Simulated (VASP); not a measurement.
# Li27H26Cl (a cell with a defect) in VASP: relaxation of the atoms with PBE

Aim: the relaxation of the atoms of Li27H26Cl (a cell with a defect) with PBE.

Everything below comes from runs of VASP 6.6.1. Logs are shortened: lines on timing, memory, paths and dates and some standing lists are left out, and cuts for length are marked.

## 1. The cell of the first run

The cell holds a defect, 54 atoms: a = 8.522 Å, b = 8.522 Å, c = 8.522 Å, α = 60.00°, β = 60.00°, γ = 60.00°.

## 2. Relaxation of the atoms, PBE

File INCAR:

```
PREC     = Accurate       # precision mode
ENCUT    = 520            # plane-wave cutoff, eV
EDIFF    = 1E-7           # SCF threshold, eV
ISMEAR   = -1             # smearing method
SIGMA    = 0.01           # smearing width, eV
LREAL    = Auto         
LASPH    = True           # aspherical terms in the spheres
NELM     = 60             # most SCF steps
ALGO     = Normal         # electronic algorithm
ISIF     = 2              # what is computed and relaxed
LWAVE    = False          # write WAVECAR
LCHARG   = False          # write CHGCAR
GGA      = PE             # functional
IBRION   = 2              # ionic algorithm
NSW      = 60             # ionic steps
EDIFFG   = -0.03          # ionic threshold
KPAR     = 2
```

File KPOINTS:

```
Automatic mesh
0
Gamma
  3 3 3
```

File POSCAR:

```
Li27H26Cl
1.0
    0.0000000000      6.0258581757      6.0258581757
    6.0258581757      0.0000000000      6.0258581757
    6.0258581757      6.0258581757      0.0000000000
Li Cl H
27 1 26
Direct
    0.0000000000      0.0000000000      0.0000000000
    0.0000000000      0.0000000000      0.3333333333
    0.0000000000      0.0000000000      0.6666666667
    0.0000000000      0.3333333333      0.0000000000
    0.0000000000      0.3333333333      0.3333333333
    0.0000000000      0.3333333333      0.6666666667
    0.0000000000      0.6666666667      0.0000000000
    0.0000000000      0.6666666667      0.3333333333
    0.0000000000      0.6666666667      0.6666666667
    0.3333333333      0.0000000000      0.0000000000
    0.3333333333      0.0000000000      0.3333333333
    0.3333333333      0.0000000000      0.6666666667
    0.3333333333      0.3333333333      0.0000000000
    0.3333333333      0.3333333333      0.3333333333
    0.3333333333      0.3333333333      0.6666666667
    0.3333333333      0.6666666667      0.0000000000
    0.3333333333      0.6666666667      0.3333333333
    0.3333333333      0.6666666667      0.6666666667
    0.6666666667      0.0000000000      0.0000000000
    0.6666666667      0.0000000000      0.3333333333
    0.6666666667      0.0000000000      0.6666666667
    0.6666666667      0.3333333333      0.0000000000
    0.6666666667      0.3333333333      0.3333333333
    0.6666666667      0.3333333333      0.6666666667
    0.6666666667      0.6666666667      0.0000000000
    0.6666666667      0.6666666667      0.3333333333
    0.6666666667      0.6666666667      0.6666666667
    0.1666666667      0.1666666667      0.1666666667
    0.1666666667      0.1666666667      0.5000000000
    0.1666666667      0.1666666667      0.8333333333
    0.1666666667      0.5000000000      0.1666666667
    0.1666666667      0.5000000000      0.5000000000
    0.1666666667      0.5000000000      0.8333333333
    0.1666666667      0.8333333333      0.1666666667
    0.1666666667      0.8333333333      0.5000000000
    0.1666666667      0.8333333333      0.8333333333
    0.5000000000      0.1666666667      0.1666666667
    0.5000000000      0.1666666667      0.5000000000
    0.5000000000      0.1666666667      0.8333333333
    0.5000000000      0.5000000000      0.1666666667
    0.5000000000      0.5000000000      0.5000000000
    0.5000000000      0.5000000000      0.8333333333
    0.5000000000      0.8333333333      0.1666666667
    0.5000000000      0.8333333333      0.5000000000
    0.5000000000      0.8333333333      0.8333333333
    0.8333333333      0.1666666667      0.1666666667
    0.8333333333      0.1666666667      0.5000000000
    0.8333333333      0.1666666667      0.8333333333
    0.8333333333      0.5000000000      0.1666666667
    0.8333333333      0.5000000000      0.5000000000
    0.8333333333      0.5000000000      0.8333333333
    0.8333333333      0.8333333333      0.1666666667
    0.8333333333      0.8333333333      0.5000000000
    0.8333333333      0.8333333333      0.8333333333
```

Potentials or basis: VASP PAW PBE potentials, release 64 (Li_sv, Cl, H).

Launch:

```bash
$ cat potpaw_PBE.64/Li_sv/POTCAR potpaw_PBE.64/Cl/POTCAR potpaw_PBE.64/H/POTCAR > POTCAR
$ mpirun -np 2 vasp_std > vasp.out
```

OUTCAR:

```text
PREC = Accurate
   ENCUT = 520
   EDIFF = 1E-7
   ISMEAR = -1
   LREAL = Auto
   LASPH = True
   NELM = 60
   ISIF = 2
   GGA = PE
   IBRION = 2
   NSW = 60
   EDIFFG = -0.03

 ion  position               nearest neighbor table
   1  0.000  0.000  0.000-
   2  0.000  0.000  0.333-  28 2.01
   3  0.000  0.000  0.667-
   4  0.000  0.333  0.000-  28 2.01
   5  0.000  0.333  0.333-  28 2.01
   6  0.000  0.333  0.667-
   7  0.000  0.667  0.000-
   8  0.000  0.667  0.333-
   9  0.000  0.667  0.667-
  10  0.333  0.000  0.000-  28 2.01
  11  0.333  0.000  0.333-  28 2.01
  12  0.333  0.000  0.667-
  13  0.333  0.333  0.000-  28 2.01
  14  0.333  0.333  0.333-
  15  0.333  0.333  0.667-
  16  0.333  0.667  0.000-
  17  0.333  0.667  0.333-
  18  0.333  0.667  0.667-
  19  0.667  0.000  0.000-
  20  0.667  0.000  0.333-
  21  0.667  0.000  0.667-
  22  0.667  0.333  0.000-
  23  0.667  0.333  0.333-
  24  0.667  0.333  0.667-
  25  0.667  0.667  0.000-
  26  0.667  0.667  0.333-
  27  0.667  0.667  0.667-
  28  0.167  0.167  0.167-   5 2.01  11 2.01  13 2.01  10 2.01   4 2.01   2 2.01
  29  0.167  0.167  0.500-
  30  0.167  0.167  0.833-
  31  0.167  0.500  0.167-
  32  0.167  0.500  0.500-
  33  0.167  0.500  0.833-
  34  0.167  0.833  0.167-
[... 18 lines left out ...]
  53  0.833  0.833  0.500-
  54  0.833  0.833  0.833-

  LATTYP: Found a face centered cubic cell.
 ALAT       =    12.0517163514

  Lattice vectors:

 A1 = (   0.0000000000,   6.0258581757,   6.0258581757)
 A2 = (   6.0258581757,   0.0000000000,   6.0258581757)
 A3 = (   6.0258581757,   6.0258581757,   0.0000000000)

Analysis of symmetry for initial positions (statically):
=====================================================================
 Subroutine PRICEL returns:
 Original cell was already a primitive cell.

 Routine SETGRP: Setting up the symmetry group for a
 face centered cubic supercell.

 Subroutine GETGRP returns: Found 48 space group operations
 (whereof  6 operations were pure point group operations)
 out of a pool of 48 trial point group operations.

The static configuration has the point symmetry C_3v.
[... 194 lines left out ...]
   LSORBIT =      F    spin-orbit coupling
   LASPH  =      T    aspherical Exc in radial PAW
   ENCUT  =  520.0 eV  38.22 Ry    6.18 a.u.  15.84 15.84 15.84*2*pi/ulx,y,z
   NELM   =     60;   NELMIN=  2; NELMDL= -5     # of ELM steps
   EDIFF  = 0.1E-06   stopping-criterion for ELM
   LREAL  =      T    real-space projection
   EDIFFG = -.3E-01   stopping-criterion for IOM
   NSW    =     60    number of steps for IOM
   IBRION =      2    ionic relax: 0-MD 1-quasi-New 2-CG
   NFREE  =      1    steps in history (QN), initial steepest desc. (CG)
   ISIF   =      2    stress and relaxation
   ISYM   =      2    0-nonsym 1-usesym 2-fastsym
   POTIM  = 0.5000    time-step for ionic-motion
   TEBEG  =    0.0;   TEEND  =   0.0 temperature during run
   PSTRESS=    0.0 pullay stress
   NELECT =     114.0000    total number of electrons
   NUPDOWN=      -1.0000    fix difference up-down
   EMIN   =  10.00;   EMAX   =-10.00  energy-range for DOS
   EFERMI =   0.00;   METHOD = LEGACY
   ISMEAR =    -1;   SIGMA  =   0.01  broadening in eV -4-tet -1-fermi 0-gaus
   EFERMI_NEDOS =   21; number of points for ismear=-14 and -15
   IALGO  =     38    algorithm
   IMIX   =      4    mixing-type and parameters
     AMIX     =   0.40;   BMIX     =  1.00
     AMIX_MAG =   1.60;   BMIX_MAG =  1.00
  volume/ion in A,a.u.               =       8.10        54.69
  Fermi-wavevector in a.u.,A,eV,Ry     =   1.045557  1.975815 14.873734  1.093189
  Thomas-Fermi vector in A             =   2.180357
   LORBIT       =      0    0 simple, 1 ext, 2 COOP (PROOUT), +10 PAW based schemes
   GGA     = PE    functional components
   LHFCALC =     F    Hartree Fock is set to
   AEXX    =    0.0000 exact exchange contribution
   IVDW    =     0    specifies the selected vdW correction
   LEPSILON=     F    determine dielectric tensor
   LRPA    =     F    only Hartree local field effects (RPA)
 conjugate gradient relaxation of ions
 non-spin polarized calculation
  energy-cutoff  :      520.00
  volume of cell :      437.61
 maximum number of plane-waves:     11806
   NGX = 31   NGY = 31   NGZ = 31

--------------------------------------- Ionic step        1  -------------------------------------------

 number of electron     114.0000002 magnetization

 Free energy of the ion-electron system (eV)
  ---------------------------------------------------
  ext. energy  EPLUGINS =         0.00000000
  ---------------------------------------------------
  free energy    TOTEN  =      -164.21123291 eV

  energy without entropy =     -164.21123291  energy(sigma->0) =     -164.21123291

------------------------ aborting loop because EDIFF is reached ----------------------------------------

  FORCE on cell =-STRESS in cart. coord.  units (eV):
  Direction    XX          YY          ZZ          XY          YZ          ZX
  --------------------------------------------------------------------------------------
  -------------------------------------------------------------------------------------
  Total        7.8127663      7.8127663      7.8127663      0.0000000      0.0000000     -0.0000000
  in kB       28.6041274     28.6041274     28.6041274      0.0000000      0.0000000     -0.0000000
  external PRESSURE =      28.6041274 kB  Pullay stress =       0.0000000 kB
[... 603 lines left out ...]
--------------------------------------- Ionic step        8  -------------------------------------------

 number of electron     113.9999998 magnetization

 Free energy of the ion-electron system (eV)
  ---------------------------------------------------
  ext. energy  EPLUGINS =         0.00000000
  ---------------------------------------------------
  free energy    TOTEN  =      -165.33724726 eV

  energy without entropy =     -165.33724726  energy(sigma->0) =     -165.33724726

 E-fermi :   0.5790     XC(G=0):  -8.6429

 val. band max:        0.2732913928   @ k =  -0.3333   0.3333   0.0000
 cond. band min:       3.8013398120   @ k =  -0.3333   0.3333   0.0000
 fundamental gap:      3.5280484192
 Fermi energy:         0.5790153775

 k-point     1 :       0.0000    0.0000    0.0000
  band No.  band energies     occupation
      1     -43.9904      2.00000
      2     -43.9822      2.00000
      3     -43.9822      2.00000
      4     -43.9822      2.00000
      5     -43.9787      2.00000
      6     -43.9787      2.00000
[... 277 lines left out ...]
     68       5.8457      0.00000
     69       5.8482      0.00000
 [bands above 69 left out]

------------------------ aborting loop because EDIFF is reached ----------------------------------------

  FORCE on cell =-STRESS in cart. coord.  units (eV):
  Direction    XX          YY          ZZ          XY          YZ          ZX
  --------------------------------------------------------------------------------------
  -------------------------------------------------------------------------------------
  Total        4.7830243      4.7830243      4.7830243     -0.0000000      0.0000000     -0.0000000
  in kB       17.5116253     17.5116253     17.5116253     -0.0000000      0.0000000     -0.0000000
  external PRESSURE =      17.5116253 kB  Pullay stress =       0.0000000 kB
[... 69 lines left out ...]
  FREE ENERGIE OF THE ION-ELECTRON SYSTEM (eV)
  ---------------------------------------------------
  free  energy   TOTEN  =      -165.3372472573 eV

  energy  without entropy=     -165.3372472573  energy(sigma->0) =     -165.33724726

 reached required accuracy - stopping structural energy minimisation
```

Wall time 57 min (2 MPI ranks of AMD EPYC 7R43 (Zen 3), shared host); peak memory 0.63 GiB.

Results:

* Free energy: -165.3372 eV
* Energy gained by relaxing: 20.9 meV/atom
* Ionic steps: 8
* Largest force after relaxing: 0.030 eV/Å
* Band gap on the k mesh: 3.53 eV

Forces in eV/Å, atoms in the order of the input:
```
Li  -0.009 -0.009 -0.009
Li   0.000  0.000  0.030
Li   0.009  0.009 -0.009
Li   0.000  0.030  0.000
Li  -0.030  0.000  0.000
Li   0.004 -0.004  0.000
Li   0.009 -0.009  0.009
Li   0.004  0.000 -0.004
Li   0.000 -0.004 -0.004
Li   0.030  0.000  0.000
Li   0.000 -0.030  0.000
Li  -0.004  0.004  0.000
Li   0.000  0.000 -0.030
Li   0.009  0.009  0.009
Li  -0.009 -0.009  0.009
Li  -0.004  0.000  0.004
Li  -0.009  0.009 -0.009
Li   0.000  0.004  0.004
Li  -0.009  0.009  0.009
Li   0.000  0.004 -0.004
Li  -0.004  0.000 -0.004
Li   0.000 -0.004  0.004
Li   0.009 -0.009 -0.009
Li   0.004  0.000  0.004
Li  -0.004 -0.004  0.000
Li   0.004  0.004  0.000
Li   0.000  0.000  0.000
Cl   0.000  0.000  0.000
H    0.001  0.001  0.000
H   -0.001 -0.001  0.000
H    0.001  0.000  0.001
H    0.000  0.000  0.000
H    0.000 -0.001  0.001
H   -0.001  0.000 -0.001
H    0.000  0.001 -0.001
H    0.000  0.000  0.000
H    0.000  0.001  0.001
H    0.000  0.000  0.000
H   -0.001  0.000  0.001
H    0.000  0.000  0.000
H    0.000  0.000  0.000
H    0.000  0.000  0.002
H   -0.001  0.001  0.000
H    0.000  0.002  0.000
H   -0.002  0.000  0.000
H    0.000 -0.001 -0.001
H    0.001  0.000 -0.001
H    0.000  0.000  0.000
H    0.001 -0.001  0.000
H    0.002  0.000  0.000
H    0.000 -0.002  0.000
H    0.000  0.000  0.000
H    0.000  0.000 -0.002
H    0.000  0.000  0.000
```

Step by step:
```
step  energy change (eV)  largest force (eV/Å)  pressure (GPa)
   1              0.0000                1.8833            2.86
   2             -0.7519                0.8843            2.21
   3             -1.0125                0.2356            1.80
   4             -1.0150                0.2227            1.82
   5             -1.0680                0.1668            1.80
   6             -1.1186                0.0505            1.77
   7             -1.1236                0.0343            1.76
   8             -1.1260                0.0297            1.75
```

Final structure:
```xyz
54
Lattice="0.0000 6.0259 6.0259 6.0259 0.0000 6.0259 6.0259 6.0259 0.0000" Properties=species:S:1:pos:R:3 pbc="T T T"
Li   12.0467   12.0467   12.0467
Li    8.0345    8.0345   11.8387
Li   10.0481   10.0481   12.0467
Li    8.0345   11.8387    8.0345
Li    4.2303    8.0345    8.0345
Li    6.0164    4.0267    2.0086
Li   10.0481   12.0467   10.0481
Li    6.0164    2.0086    4.0267
Li    8.0345    4.0267    4.0267
Li   11.8387    8.0345    8.0345
Li    8.0345    4.2303    8.0345
Li    4.0267    6.0164    2.0086
Li    8.0345    8.0345    4.2303
Li    4.0222    4.0222    4.0222
Li    6.0209    6.0209    4.0222
Li    4.0267    2.0086    6.0164
Li    6.0209    4.0222    6.0209
Li    8.0345    6.0164    6.0164
Li   12.0467   10.0481   10.0481
Li    2.0086    6.0164    4.0267
Li    4.0267    8.0345    4.0267
Li    2.0086    4.0267    6.0164
Li    4.0222    6.0209    6.0209
Li    6.0164    8.0345    6.0164
Li    4.0267    4.0267    8.0345
Li    6.0164    6.0164    8.0345
Li    8.0345    8.0345    8.0345
Cl    2.0086    2.0086    2.0086
H     4.0636    4.0636    2.0086
H     5.9795    5.9795    2.0086
H     4.0636    2.0086    4.0636
H     6.0285    4.0146    4.0146
H     8.0345    5.9795    4.0636
H     5.9795    2.0086    5.9795
H     8.0345    4.0636    5.9795
H    10.0405    6.0285    6.0285
H     2.0086    4.0636    4.0636
H     4.0146    6.0285    4.0146
H     5.9795    8.0345    4.0636
H     4.0146    4.0146    6.0285
H     6.0285    6.0285    6.0285
H     8.0345    8.0345    6.0712
H     5.9795    4.0636    8.0345
H     8.0345    6.0712    8.0345
H     9.9978    8.0345    8.0345
H     2.0086    5.9795    5.9795
H     4.0636    8.0345    5.9795
H     6.0285   10.0405    6.0285
H     4.0636    5.9795    8.0345
H     6.0712    8.0345    8.0345
H     8.0345    9.9978    8.0345
H     6.0285    6.0285   10.0405
H     8.0345    8.0345    9.9978
H    10.0405   10.0405   10.0405
```

Caveat: the cutoff is under 1.25 times the usual one of these potentials, so pressure, stress and relaxed cells hold a basis-set (Pulay) error.
